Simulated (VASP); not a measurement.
A run of VASP 6.6.1:

The input INCAR:

```
SYSTEM = RaSe
PREC = Accurate
ENCUT = 500
EDIFF = 1E-6
ISMEAR = 0
SIGMA = 0.05
LREAL = .FALSE.
LASPH = .TRUE.
NELM = 120
ALGO = Normal
ISIF = 2
LWAVE = .FALSE.
LCHARG = .FALSE.
GGA = PE
NBANDS = 15
GGA_COMPAT = .FALSE.
```

KPOINTS

```
Automatic mesh
0
G
  4 4 4
  0 0 0
```

POSCAR

```
RaSe
1.0
    0.0000000000      3.9932939426      3.9932939426
    3.9932939426      0.0000000000      3.9932939426
    3.9932939426      3.9932939426      0.0000000000
Ra Se
1 1
Direct
    0.0000000000      0.0000000000      0.0000000000
    0.2500000000      0.2500000000      0.2500000000
```

Potentials or basis: VASP PAW PBE potentials, release 64 (Ra_sv, Se).

Command:

```bash
$ cat potpaw_PBE.64/Ra_sv/POTCAR potpaw_PBE.64/Se/POTCAR > POTCAR
$ mpirun -np 1 vasp_std > vasp.out
```

Hardware: 1 thread of Intel(R) Xeon(R) Platinum 8259CL CPU @ 2.50GHz (Skylake/Cascade Lake), on a shared host.

Question: Estimate the wall time of this run.

Answer: Wall time 35 s on 1 thread of Intel(R) Xeon(R) Platinum 8259CL CPU @ 2.50GHz (Skylake/Cascade Lake), on a shared host, peak memory 0.26 GiB. Counts: scf iterations 14, k points 8.
